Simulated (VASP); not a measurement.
Here is a VASP 6.6.1 calculation.

Contents of POSCAR:

```
Cr
1.0
   -1.4062038085      1.4062038085      1.4062038085
    1.4062038085     -1.4062038085      1.4062038085
    1.4062038085      1.4062038085     -1.4062038085
Cr
1
Direct
    0.0000000000      0.0000000000      0.0000000000
```

File INCAR.step1:

```
SYSTEM = Cr
ALGO = Normal
EDIFF = 1E-5
ENCUT = 520
GGA = PE
ISIF = 2
ISMEAR = 0
ISPIN = 2
KPAR = 4
LASPH = .True.
LCHARG = .False.
LMAXMIX = 4
LORBIT = 11
LREAL = .False.
LWAVE = .True.
MAGMOM = 0.07
NBANDS = 16
NELM = 150
PREC = Accurate
SIGMA = 0.05
```

INCAR.step2

```
SYSTEM = Cr
ALGO = Normal
EDIFF = 1E-7
ENCUT = 520
GGA = PE
HFSCREEN = 0.2079
ISIF = 2
ISMEAR = 0
ISPIN = 2
ISTART = 1
KPAR = 4
LASPH = .True.
LCHARG = .False.
LHFCALC = .True.
LMAXMIX = 4
LORBIT = 11
LREAL = .False.
LWAVE = .False.
MAGMOM = 0.07
NBANDS = 16
NELM = 150
PREC = Accurate
PRECFOCK = Normal
SIGMA = 0.05
```

Contents of KPOINTS:

```
k-points
0
Gamma
  10 10 10
  0 0 0
```

Potentials or basis: VASP PAW PBE potentials, release 64 (Cr_pv).

Run with:

```console
$ cat potpaw_PBE.64/Cr_pv/POTCAR > POTCAR
$ cp INCAR.step1 INCAR
$ mpirun -np 4 vasp_std > vasp.out
$ cp INCAR.step2 INCAR
$ mpirun -np 4 vasp_std > vasp.out
```

Q: Estimate the pressure.

A: 0.1 GPa.

Q: What does it give for the net moment?

A: 0.00 μB per cell.

Q: Estimate the band gap on the k mesh.

A: Zero (filled and empty bands overlap).

Caveat: the PAW data sets were made with another functional, which shifts forces and pressure a little.

Cost: the HSE06 single point behind this needed 29 min on 4 MPI ranks of Intel Xeon 6975P-C (Granite Rapids). The host was shared with other jobs, which can slow a run.
